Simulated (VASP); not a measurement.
A run of VASP 6.6.1:

INCAR

```
SYSTEM = Ta
PREC = Accurate
ENCUT = 500
EDIFF = 1E-6
ISMEAR = -1
SIGMA = 0.05
LREAL = .False.
LASPH = .True.
NELM = 120
ALGO = Normal
ISIF = 2
LWAVE = .False.
LCHARG = .False.
GGA = PS
NBANDS = 12
GGA_COMPAT = .False.
```

Contents of KPOINTS:

```
Automatic mesh
0
Gamma
  15 15 15
  0 0 0
```

Contents of POSCAR:

```
Ta
1.0
   -1.6512800000      1.6512800000      1.6347672000
    1.6512800000     -1.6512800000      1.6347672000
    1.6512800000      1.6512800000     -1.6347672000
Ta
1
Direct
    0.0000000000      0.0000000000      0.0000000000
```

Potentials or basis: VASP PAW PBE potentials, release 64 (Ta_pv).

Launch:

```sh
$ cat potpaw_PBE.64/Ta_pv/POTCAR > POTCAR
$ mpirun -np 1 vasp_std > vasp.out
```

Hardware: 1 thread of Intel Xeon 8481C (shared host).

How long does it take, and how much memory?

It took 29 s on 1 thread of Intel Xeon 8481C (shared host), peak memory 0.18 GiB. Counts: scf iterations 11, k points 288.
